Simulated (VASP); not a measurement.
A run of VASP 6.6.1 is set up as follows.

The input INCAR:

```
SYSTEM = AlIn5N6
PREC = Accurate
ENCUT = 600
EDIFF = 1E-6
ISMEAR = 0
SIGMA = 0.1
LREAL = .FALSE.
LASPH = .TRUE.
NELM = 120
ALGO = Normal
ISIF = 2
LWAVE = .FALSE.
LCHARG = .FALSE.
GGA = PE
NBANDS = 61
GGA_COMPAT = .FALSE.
```

File KPOINTS:

```
Automatic mesh
0
G
  6 6 1
  0 0 0
```

Contents of POSCAR:

```
AlIn5N6
1.0
    3.2531206653     -0.0000000026      0.0000000000
   -1.6265603304      2.8172851390      0.0000000000
    0.0000000000      0.0000000000     16.0389184900
Al In N
1 5 6
Direct
    0.0000000000      0.0000000000      0.0000000000
    0.6666666667      0.3333333333      0.6712782142
    0.0000000000      0.0000000000      0.5000000000
    0.3333333333      0.6666666667      0.3287217858
    0.6666666667      0.3333333333      0.1573073008
    0.3333333333      0.6666666667      0.8426926992
    0.0000000000      0.0000000000      0.7570342459
    0.3333333333      0.6666666667      0.5856939238
    0.6666666667      0.3333333333      0.4143060762
    0.0000000000      0.0000000000      0.2429657541
    0.3333333333      0.6666666667      0.0682928982
    0.6666666667      0.3333333333      0.9317071018
```

Potentials or basis: VASP PAW PBE potentials, release 64 (Al, In_d, N).

Run with:

```console
$ cat potpaw_PBE.64/Al/POTCAR potpaw_PBE.64/In_d/POTCAR potpaw_PBE.64/N/POTCAR > POTCAR
$ mpirun -np 1 vasp_std > vasp.out
```

**Question.** What does it give for the band gap on the k mesh?

**Answer.** 0.29 eV.

**Question.** Estimate the largest force.

**Answer.** 0.016 eV/Å.

**Question.** What does it give for the pressure?

**Answer.** 0.1 GPa.

Forces in eV/Å, atoms in the order of the input:
```
Al   0.000  0.000  0.000
In   0.000  0.000  0.002
In   0.000  0.000  0.000
In   0.000  0.000 -0.002
In   0.000  0.000 -0.004
In   0.000  0.000  0.004
N    0.000  0.000  0.001
N    0.000  0.000  0.000
N    0.000  0.000  0.000
N    0.000  0.000 -0.001
N    0.000  0.000 -0.016
N    0.000  0.000  0.016
```

Caveat: semilocal functionals underestimate gaps, and a narrow one can read as zero; spin-orbit coupling is left out, which moves the levels of the heavy elements. A k mesh can miss the band edges.

The PBE single point behind this (12 atoms in its input) took 2.7 min of wall time on one MPI rank of virtual AMD Turin. The host was shared, so the time is rough.
